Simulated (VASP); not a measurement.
# AsH (Fm-3m) in VASP: notebook

AsH is run at these levels: r2SCAN; tasks: single point, relaxation of cell and atoms.

Program: VASP 6.6.1. These are calculated values, not measurements. Logs are shortened: lines on timing, memory, paths and dates and some standing lists are left out, and cuts for length are marked.

## 1. The cell of the first run

The structure is cubic, space group Fm-3m (No. 225). The conventional cell has a = 4.457 Å, b = 4.457 Å, c = 4.457 Å, α = 90.00°, β = 90.00°, γ = 90.00°. Within 2.9 Å of H (site symmetry m-3m) lie 6 As at 2.23 Å. As (site symmetry m-3m) has 6 H at 2.23 Å within 2.9 Å.

## 2. Single point, r2SCAN

File POSCAR:

```
AsH
1.0
    0.0000000000      2.2284187511      2.2284187511
    2.2284187511      0.0000000000      2.2284187511
    2.2284187511      2.2284187511      0.0000000000
H As
1 1
Direct
    0.0000000000      0.0000000000      0.0000000000
    0.5000000000      0.5000000000      0.5000000000
```

File INCAR.step1:

```
SYSTEM = AsH
PREC     = Accurate       ! precision mode
ENCUT    = 550            ! plane-wave cutoff, eV
ISMEAR   = 0              ! smearing method
SIGMA    = 0.0209         ! smearing width, eV
LREAL    = .FALSE.        ! projectors in reciprocal space
LASPH    = .TRUE.         ! aspherical terms in the spheres
NELM     = 120            ! most SCF steps
NBANDS   = 10             ! bands
GGA      = PE             ! functional
ALGO     = Normal         ! electronic algorithm
EDIFF    = 1E-5           ! SCF threshold, eV
LWAVE    = .TRUE.         ! write WAVECAR
LCHARG   = .FALSE.        ! write CHGCAR
GGA_COMPAT= .FALSE.
```

File INCAR.step2:

```
SYSTEM = AsH
PREC     = Accurate       ! precision mode
ENCUT    = 550            ! plane-wave cutoff, eV
EDIFF    = 1E-6           ! SCF threshold, eV
ISMEAR   = 0              ! smearing method
SIGMA    = 0.0209         ! smearing width, eV
LREAL    = .FALSE.        ! projectors in reciprocal space
LASPH    = .TRUE.         ! aspherical terms in the spheres
NELM     = 120            ! most SCF steps
ALGO     = Normal         ! electronic algorithm
ISIF     = 2              ! what is computed and relaxed
LWAVE    = .FALSE.        ! write WAVECAR
LCHARG   = .FALSE.        ! write CHGCAR
METAGGA  = R2SCAN         ! meta-GGA
LMIXTAU  = .TRUE.       
NBANDS   = 10             ! bands
ISTART   = 1            
GGA_COMPAT= .FALSE.
```

File KPOINTS:

```
Automatic mesh
0
G
  10 10 10
  0 0 0
```

Potentials or basis: VASP PAW PBE potentials, release 64 (H, As).

Launch:

```sh
> cat potpaw_PBE.64/H/POTCAR potpaw_PBE.64/As/POTCAR > POTCAR
> cp INCAR.step1 INCAR
> mpirun -np 1 vasp_std > vasp.out
> cp INCAR.step2 INCAR
> mpirun -np 1 vasp_std > vasp.out
```

OUTCAR:

```text
SYSTEM = AsH
   PREC = Accurate
   ENCUT = 550
   EDIFF = 1E-6
   ISMEAR = 0
   LREAL = .FALSE.
   LASPH = .TRUE.
   NELM = 120
   ISIF = 2
   METAGGA = R2SCAN
   ISTART = 1

 ion  position               nearest neighbor table
   1  0.000  0.000  0.000-
   2  0.500  0.500  0.500-

  LATTYP: Found a face centered cubic cell.
 ALAT       =     4.4568375022

  Lattice vectors:

 A1 = (   0.0000000000,   2.2284187511,   2.2284187511)
 A2 = (   2.2284187511,   0.0000000000,   2.2284187511)
 A3 = (   2.2284187511,   2.2284187511,   0.0000000000)

Analysis of symmetry for initial positions (statically):
=====================================================================
 Subroutine PRICEL returns:
 Original cell was already a primitive cell.

 Routine SETGRP: Setting up the symmetry group for a
 face centered cubic supercell.

 Subroutine GETGRP returns: Found 48 space group operations
 (whereof 48 operations were pure point group operations)
 out of a pool of 48 trial point group operations.

The static configuration has the point symmetry O_h .

Analysis of symmetry for dynamics (positions and initial velocities):
=====================================================================
 Subroutine PRICEL returns:
 Original cell was already a primitive cell.

 Routine SETGRP: Setting up the symmetry group for a
 face centered cubic supercell.

 Subroutine GETGRP returns: Found 48 space group operations
 (whereof 48 operations were pure point group operations)
 out of a pool of 48 trial point group operations.

The dynamic configuration has the point symmetry O_h .

 Subroutine INISYM returns: Found 48 space group operations
 (whereof 48 operations are pure point group operations),
 and found     1 'primitive' translations

----------------------------------------------------------------------------------------

                                     Primitive cell

  volume of cell :      22.1320

  direct lattice vectors                    reciprocal lattice vectors
     0.000000000  2.228418751  2.228418751    -0.224374346  0.224374346  0.224374346
     2.228418751  0.000000000  2.228418751     0.224374346 -0.224374346  0.224374346
     2.228418751  2.228418751  0.000000000     0.224374346  0.224374346 -0.224374346

  length of vectors
     3.151460020  3.151460020  3.151460020     0.388627767  0.388627767  0.388627767

  position of ions in fractional coordinates (direct lattice)
     0.000000000  0.000000000  0.000000000
     0.500000000  0.500000000  0.500000000

[... 82 lines left out ...]
   ISIF   =      2    stress and relaxation
   ISYM   =      2    0-nonsym 1-usesym 2-fastsym
   POTIM  = 0.5000    time-step for ionic-motion
   TEBEG  =    0.0;   TEEND  =   0.0 temperature during run
   PSTRESS=    0.0 pullay stress
   NELECT =       6.0000    total number of electrons
   NUPDOWN=      -1.0000    fix difference up-down
   EMIN   =  10.00;   EMAX   =-10.00  energy-range for DOS
   EFERMI =   0.00;   METHOD = LEGACY
   ISMEAR =     0;   SIGMA  =   0.02  broadening in eV -4-tet -1-fermi 0-gaus
   EFERMI_NEDOS =   21; number of points for ismear=-14 and -15
   IALGO  =     38    algorithm
   IMIX   =      4    mixing-type and parameters
     AMIX     =   0.40;   BMIX     =  1.00
     AMIX_MAG =   1.60;   BMIX_MAG =  1.00
  volume/ion in A,a.u.               =      11.07        74.68
  Fermi-wavevector in a.u.,A,eV,Ry     =   1.059543  2.002245 15.274317  1.122631
  Thomas-Fermi vector in A             =   2.194892
   LORBIT       =      0    0 simple, 1 ext, 2 COOP (PROOUT), +10 PAW based schemes
   METAGGA = R2SCAN    functional components
   LHFCALC =     F    Hartree Fock is set to
   AEXX    =    0.0000 exact exchange contribution
   IVDW    =     0    specifies the selected vdW correction
   LEPSILON=     F    determine dielectric tensor
   LRPA    =     F    only Hartree local field effects (RPA)
 non-spin polarized calculation
 Gauss-broadening in eV      SIGMA  =   0.02
  energy-cutoff  :      550.00
  volume of cell :       22.13
 maximum number of plane-waves:       662
   NGX = 13   NGY = 13   NGZ = 13

 number of electron       6.0000001 magnetization

 Free energy of the ion-electron system (eV)
  ---------------------------------------------------
  ext. energy  EPLUGINS =         0.00000000
  ---------------------------------------------------
  free energy    TOTEN  =       -16.09166029 eV

  energy without entropy =      -16.09114444  energy(sigma->0) =      -16.09140237

 E-fermi :   5.8578     XC(G=0): -11.4243

 val. band max:        5.7344715852   @ k =  -0.3000   0.3000   0.1000
 cond. band min:       5.8641316167   @ k =   0.4000   0.2000   0.1000
 fundamental gap:      0.1296600314
 Fermi energy:         5.8577660996

 k-point     1 :       0.0000    0.0000    0.0000
  band No.  band energies     occupation
      1     -10.1125      2.00000
      2       8.8083      0.00000
      3      10.0449      0.00000
      4      10.0449      0.00000
      5      10.0449      0.00000
      6      17.5907      0.00000
      7      17.5907      0.00000
      8      17.5907      0.00000
      9      21.0736      0.00000
     10      23.1394      0.00000
[... 287 lines left out ...]
 k-point    24 :       0.4000    0.3000    0.0000
  band No.  band energies     occupation
      1      -6.4368      2.00000
      2       1.9087      2.00000
      3       4.3633      2.00000
      4       6.2091      0.00000
      5       6.8321      0.00000
      6      13.1436      0.00000
      7      23.1586      0.00000
      8      23.3706      0.00000
      9      24.0330      0.00000
     10      27.8719      0.00000

 [... further k-points ...]

------------------------ aborting loop because EDIFF is reached ----------------------------------------

  FORCE on cell =-STRESS in cart. coord.  units (eV):
  Direction    XX          YY          ZZ          XY          YZ          ZX
  --------------------------------------------------------------------------------------
  -------------------------------------------------------------------------------------
  Total       -0.0234185     -0.0234185     -0.0234185      0.0000000      0.0000000      0.0000000
  in kB       -1.6953132     -1.6953132     -1.6953132      0.0000000      0.0000000      0.0000000
  external PRESSURE =      -1.6953132 kB  Pullay stress =       0.0000000 kB

 VOLUME and BASIS-vectors are now :
 -----------------------------------------------------------------------------
  energy-cutoff  :      550.00
  volume of cell :       22.13
      direct lattice vectors                 reciprocal lattice vectors
     0.000000000  2.228418751  2.228418751    -0.224374346  0.224374346  0.224374346
     2.228418751  0.000000000  2.228418751     0.224374346 -0.224374346  0.224374346
     2.228418751  2.228418751  0.000000000     0.224374346  0.224374346 -0.224374346

 POSITION                                       TOTAL-FORCE (eV/Angst)
 -----------------------------------------------------------------------------------
      0.00000      0.00000      0.00000         0.000000      0.000000      0.000000
      2.22842      2.22842      2.22842        -0.000000     -0.000000     -0.000000
 -----------------------------------------------------------------------------------
    total drift:                                0.000000     -0.000000      0.000000

  FREE ENERGIE OF THE ION-ELECTRON SYSTEM (eV)
  ---------------------------------------------------
  free  energy   TOTEN  =       -16.0916602928 eV

  energy  without entropy=      -16.0911444396  energy(sigma->0) =      -16.09140237
```

OUTCAR.step1:

```text
SYSTEM = AsH
   PREC = Accurate
   ENCUT = 550
   ISMEAR = 0
   LREAL = .FALSE.
   LASPH = .TRUE.
[... 533 lines left out ...]
      0.00000      0.00000      0.00000         0.000000      0.000000      0.000000
      2.22842      2.22842      2.22842        -0.000000     -0.000000      0.000000
 -----------------------------------------------------------------------------------
    total drift:                                0.000000     -0.000000     -0.000000

  FREE ENERGIE OF THE ION-ELECTRON SYSTEM (eV)
  ---------------------------------------------------
  free  energy   TOTEN  =        -6.3200374685 eV

  energy  without entropy=       -6.3195216129  energy(sigma->0) =       -6.31977954
```

OSZICAR.step1:

```text
N       E                     dE             d eps       ncg     rms          rms(c)
DAV:   1     0.726827282583E+01    0.72683E+01   -0.23310E+03   940   0.492E+02
DAV:   2    -0.610987586771E+01   -0.13378E+02   -0.13071E+02  1220   0.697E+01
DAV:   3    -0.639630255368E+01   -0.28643E+00   -0.27838E+00  1152   0.105E+01
DAV:   4    -0.639685009666E+01   -0.54754E-03   -0.54753E-03  1144   0.480E-01
DAV:   5    -0.639685043676E+01   -0.34011E-06   -0.34032E-06  1058   0.127E-02    0.238E+00
DAV:   6    -0.632944551763E+01    0.67405E-01   -0.13512E-01  1022   0.123E+00    0.126E+00
DAV:   7    -0.631970725020E+01    0.97383E-02   -0.57434E-02  1054   0.879E-01    0.436E-01
DAV:   8    -0.632003240466E+01   -0.32515E-03   -0.27083E-03  1036   0.350E-01    0.337E-02
DAV:   9    -0.632003746854E+01   -0.50639E-05   -0.19200E-05   964   0.223E-02
   1 F= -.63200375E+01 E0= -.63197795E+01  d E =-.515856E-03
```

Wall time 40 s (1 thread of Intel Xeon 8259CL, shared host); peak memory 0.15 GiB.

Results:

| Item | Value |
| --- | --- |
| Free energy | -16.0917 eV |
| Pressure | -0.2 GPa |
| Band gap on the k mesh | zero (bands 3 and 4 overlap by 7.38 eV) |

Caveat: the PAW data sets were made with another functional, which shifts forces and pressure a little.

## 3. Relaxation of cell and atoms, r2SCAN

This run uses another cell than the first one, of 14.60 Å³/atom.

File POSCAR:

```
AsH
1.0
    0.0000000000      2.4438430000      2.4438430000
    2.4438430000      0.0000000000      2.4438430000
    2.4438430000      2.4438430000      0.0000000000
H As
1 1
Direct
    0.0000000000      0.0000000000      0.0000000000
    0.5000000000      0.5000000000      0.5000000000
```

File INCAR.step1:

```
SYSTEM = AsH
PREC = Accurate
ENCUT = 550
ISMEAR = 0
SIGMA = 0.0209
LREAL = .FALSE.
LASPH = .TRUE.
NELM = 120
GGA = PE
ALGO = Normal
EDIFF = 1E-5
LWAVE = .TRUE.
LCHARG = .FALSE.
GGA_COMPAT = .FALSE.
IBRION = 2
ISIF = 3
EDIFFG = -0.005
NELMIN = 4
NSW = 100
```

File INCAR.step2:

```
SYSTEM = AsH
PREC = Accurate
ENCUT = 550
EDIFF = 1E-7
ISMEAR = 0
SIGMA = 0.0209
LREAL = .FALSE.
LASPH = .TRUE.
NELM = 120
ALGO = Normal
ISIF = 3
LWAVE = .FALSE.
LCHARG = .FALSE.
METAGGA = R2SCAN
LMIXTAU = .TRUE.
IBRION = 2
NSW = 60
EDIFFG = -0.03
ISTART = 1
GGA_COMPAT = .FALSE.
NELMIN = 4
```

KPOINTS is that of step 2.

Potentials or basis: VASP PAW PBE potentials, release 64 (H, As).

Launch:

```sh
> cat potpaw_PBE.64/H/POTCAR potpaw_PBE.64/As/POTCAR > POTCAR
> cp INCAR.step1 INCAR
> mpirun -np 1 vasp_std > vasp.out
> cp INCAR.step2 INCAR
> mpirun -np 1 vasp_std > vasp.out
```

Run time: 9.4 min. Hardware: 1 thread of Intel Xeon 8259CL, shared host; peak memory 0.18 GiB.

It converged, with:

```
Free energy                           : -16.0930 eV
Relaxed volume                        : 11.02 Å³/atom
Relaxed cell                          : a = 3.147 Å, b = 3.147 Å, c = 3.147 Å, α = 60.00°, β = 60.00°, γ = 60.00°
Space group after relaxing (to 0.1 Å) : Fm-3m (No. 225)
Energy gained by relaxing             : 195.3 meV/atom
Ionic steps                           : 4
Pressure after relaxing               : 0.2 GPa
Band gap on the k mesh                : zero (bands 3 and 4 overlap by 7.42 eV)
```

Step by step:
```
step  energy change (eV)  largest force (eV/Å)  pressure (GPa)  volume (Å³)
   1              0.0000                0.0000          -13.46        29.19
   2             -0.3381                0.0000           -7.01        24.31
   3             -0.3887                0.0000           -1.59        22.51
   4             -0.3907                0.0000            0.22        22.04
```

Final structure:
```cif
data_structure
_symmetry_space_group_name_H-M 'P 1'
_symmetry_Int_Tables_number 1
_cell_length_a 3.1472
_cell_length_b 3.1472
_cell_length_c 3.1472
_cell_angle_alpha 60.000
_cell_angle_beta 60.000
_cell_angle_gamma 60.000
_cell_volume 22.04
loop_
_atom_site_label
_atom_site_type_symbol
_atom_site_fract_x
_atom_site_fract_y
_atom_site_fract_z
_atom_site_occupancy
H1 H 0.00000 0.00000 0.00000 1
As1 As 0.50000 0.50000 0.50000 1
```

Levels at points of the mesh, in eV from the Fermi level:
```csv
k point,band 1,band 2,band 3,band 4,band 5,band 6,band 7
"(0.00, 0.00, 0.00)",-16.01,2.98,4.21,4.21,4.21,11.75,11.75
"(0.50, 0.00, 0.00)",-11.38,-8.98,2.94,2.94,4.89,8.87,9.73
"(0.50, 0.50, 0.00)",-10.25,-5.84,-2.59,-0.42,-0.42,5.73,21.39
```

Caveat: the volume moved by over 15 % at a fixed basis, so the end points are rough; the PAW data sets were made with another functional, which shifts forces and pressure a little.

The gap in the log of VASP goes by the Fermi energy; the results here count the filled bands.